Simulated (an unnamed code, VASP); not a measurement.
**Two plane-wave programs on TaSi2**

INCAR

```
SYSTEM = TaSi2
ALGO = Normal
EDIFF = 1E-6
ENCUT = 520
GGA = PS
ISIF = 2
ISMEAR = 0
LASPH = .True.
LCHARG = .True.
LELF = .True.
LREAL = .False.
LVHAR = .True.
LWAVE = .False.
NBANDS = 38
NELM = 60
PREC = Accurate
SIGMA = 0.1
```

KPOINTS

```
k-points
0
Gamma
  6 6 4
  0 0 0
```

File POSCAR:

```
TaSi2
1.0
    4.7686266500      0.0000000000      0.0000000000
   -2.3843133300      4.1297518200      0.0000000000
    0.0000000000      0.0000000000      6.5214099500
Ta Si
3 6
Direct
    0.0000000000      0.5000000000      0.1666666700
    0.5000000000      0.5000000000      0.8333333300
    0.5000000000      0.0000000000      0.5000000000
    0.8413836500      0.6827673000      0.5000000000
    0.1586163500      0.8413836500      0.8333333300
    0.6827673000      0.8413836500      0.1666666700
    0.1586163500      0.3172327000      0.5000000000
    0.8413836500      0.1586163500      0.8333333300
    0.3172327000      0.1586163500      0.1666666700
```

Input for the unnamed code:

```yaml
crystal:
  lattice:
    - [4.76862665, 0.0, 0.0]
    - [-2.38431333, 4.12975182, 0.0]
    - [0.0, 0.0, 6.52140995]
  atoms:
    - { symbol: Ta, position: [0.0, 0.5, 0.16666667] }
    - { symbol: Ta, position: [0.5, 0.5, 0.83333333] }
    - { symbol: Ta, position: [0.5, 0.0, 0.5] }
    - { symbol: Si, position: [0.84138365, 0.6827673, 0.5] }
    - { symbol: Si, position: [0.15861635, 0.84138365, 0.83333333] }
    - { symbol: Si, position: [0.6827673, 0.84138365, 0.16666667] }
    - { symbol: Si, position: [0.15861635, 0.3172327, 0.5] }
    - { symbol: Si, position: [0.84138365, 0.15861635, 0.83333333] }
    - { symbol: Si, position: [0.3172327, 0.15861635, 0.16666667] }
basis:
  ecutwfc: 420
kpoints:
  mp_grid: { grid: [6, 6, 4] }
hamiltonian:
  xc: pbesol
  pseudopotentials: { kind: paw, paw: { folder: soft_1 } }
scf:
  occupations: { method: gaussian, width: 0.1 }
output:
  forces: true
  stress: true
  eigenvalues: true
```

Alike in both runs: task single point; functional PBEsol; k mesh 6 × 6 × 4; occupations gaussian, width 0.1 eV; no spin polarisation.

|  | VASP | unnamed code |
| --- | --- | --- |
| version | VASP 6.6.1 | unnamed code |
| potentials or method | VASP PAW PBE potentials, release 64 (Ta_pv, Si) | scalar-relativistic, plane waves, PAW |
| plane-wave cutoff (eV) | 520 | 420 |
| valence electrons in the cell | 57 | 63 |

|  | VASP | unnamed code | unnamed code less VASP |
| --- | --- | --- | --- |
| gap on the k mesh at the Fermi level (eV) | none | none | - |
| pressure (GPa) | 0.9 | 0.7 | -0.22 |
| traceless stress, the component that is largest in VASP (GPa) | 2.07 | 2.01 | -0.062 |
| rms of the force components (eV/Å) | 0.039 | 0.040 | +0.0011 |

VASP's potentials were made for PBE, not for PBEsol, and the unnamed code warns of the same on its side. Atom by atom the forces differ by 0.001 eV/Å (rms over components). A gap of «none» marks a metal or a gap that the smearing closes. VASP's potentials hold 57 valence electrons a cell and the unnamed code's 63, so a difference there can come from the potentials and not from the codes.

Neither program's run includes spin-orbit coupling.

Run times:

|  | unnamed code | VASP |
| --- | --- | --- |
| wall time | 0.93 s | not given |
| run on | 8 threads | 1 core |
| processor | Intel Xeon 6975P-C (Granite Rapids) | Intel Xeon 6975P-C (Granite Rapids) |
| launch command | `dft run input.yaml --threads 8 --pin off --max-ram 24576MiB --backend cpu --events-out ev --progress --plain --runs-dir out` | `mpirun -np 1 vasp_std > vasp.out` |

Each run was timed once on a host shared with other jobs, which can slow it. A time includes anything else that the run computed. The unnamed code was a development build.
